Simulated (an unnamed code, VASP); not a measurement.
## One calculation of Ca2PF6, two programs

INCAR

```
ALGO = Normal ; EDIFF = 1E-6
ENCUT = 1350 ; GGA = PE
GGA_COMPAT = F ; ISIF = 2
ISMEAR = -1 ; LASPH = T
LCHARG = T ; LELF = T
LREAL = F ; LVHAR = T
LWAVE = F ; NBANDS = 44
NELM = 120 ; PREC = Accurate
SIGMA = 0.0329
```

File KPOINTS:

```
k-points
0
Gamma
  4 4 4
```

Contents of POSCAR:

```
Ca2PF6
1.0
    2.9091390000      5.0387720000      0.0000000000
   -2.9091390000      5.0387720000      0.0000000000
    0.0000000000      0.0000000000      4.5710470000
P F Ca
1 6 2
Direct
    0.0000000000      0.0000000000      0.0000000000
    0.1360000000      0.7280000000      0.2000000000
    0.1360000000      0.1360000000      0.2000000000
    0.7280000000      0.1360000000      0.2000000000
    0.8640000000      0.2720000000      0.8000000000
    0.2720000000      0.8640000000      0.8000000000
    0.8640000000      0.8640000000      0.8000000000
    0.3333300000      0.3333400000      0.6900000000
    0.6666700000      0.6666600000      0.3100000000
```

Input for the unnamed code:

```yaml
crystal:
  lattice:
    - [2.909139, 5.038772, 0.0]
    - [-2.909139, 5.038772, 0.0]
    - [0.0, 0.0, 4.571047]
  atoms:
    - { symbol: P, position: [0.0, 0.0, 0.0] }
    - { symbol: F, position: [0.136, 0.728, 0.2] }
    - { symbol: F, position: [0.136, 0.136, 0.2] }
    - { symbol: F, position: [0.728, 0.136, 0.2] }
    - { symbol: F, position: [0.864, 0.272, 0.8] }
    - { symbol: F, position: [0.272, 0.864, 0.8] }
    - { symbol: F, position: [0.864, 0.864, 0.8] }
    - { symbol: Ca, position: [0.33333, 0.33334, 0.69] }
    - { symbol: Ca, position: [0.66667, 0.66666, 0.31] }
  symmetry: { tolerance: 0.0003 }
kpoints:
  mp_grid: { grid: [4, 4, 4], shift: [0, 0, 0] }
magnetization:
  spin_polarized: false
scf:
  occupations: { method: fermi_dirac, width: 0.0329 }
  mixing: { preconditioner: none }
hamiltonian:
  pseudopotentials: { kind: paw }
  xc: pbe
basis:
  ecutwfc: 420
output:
  forces: true
  stress: true
  eigenvalues: true
```

Alike in both runs: task single point; functional PBE; k mesh 4 × 4 × 4; occupations fermi-dirac, width 0.0329 eV; no spin polarisation.

|  | VASP | unnamed code |
| --- | --- | --- |
| version | VASP 6.6.1 | unnamed code |
| potentials or method | VASP PAW PBE potentials, release 64 (P, F_h, Ca_sv) | PAW plane waves |
| plane-wave cutoff (eV) | 1350 | 420 |
| valence electrons in the cell | 67 | 67 |

```tsv
	VASP	unnamed code	unnamed code less VASP
gap on the k mesh at the Fermi level (eV)	none	none	-
pressure (GPa)	11.5	12.0	+0.53
rms of the force components (eV/Å)	0.487	0.499	+0.0124
```

Atom by atom the forces differ by 0.013 eV/Å (rms over components). A gap of «none» marks a metal or a gap that the smearing closes. The unnamed code's warnings: structure snapped to symmetry.

Cost of the runs:

- unnamed code: 5.6 s of wall time on 1 thread of an Arm Neoverse V1, started by `dft run input.yaml --threads 1 --pin off --max-ram 2560MiB --backend cpu --events-out ev --progress --plain --runs-dir out`.

Each run was timed once on a host shared with other jobs, which can slow it. A time includes anything else that the run computed. The unnamed code was a development build.
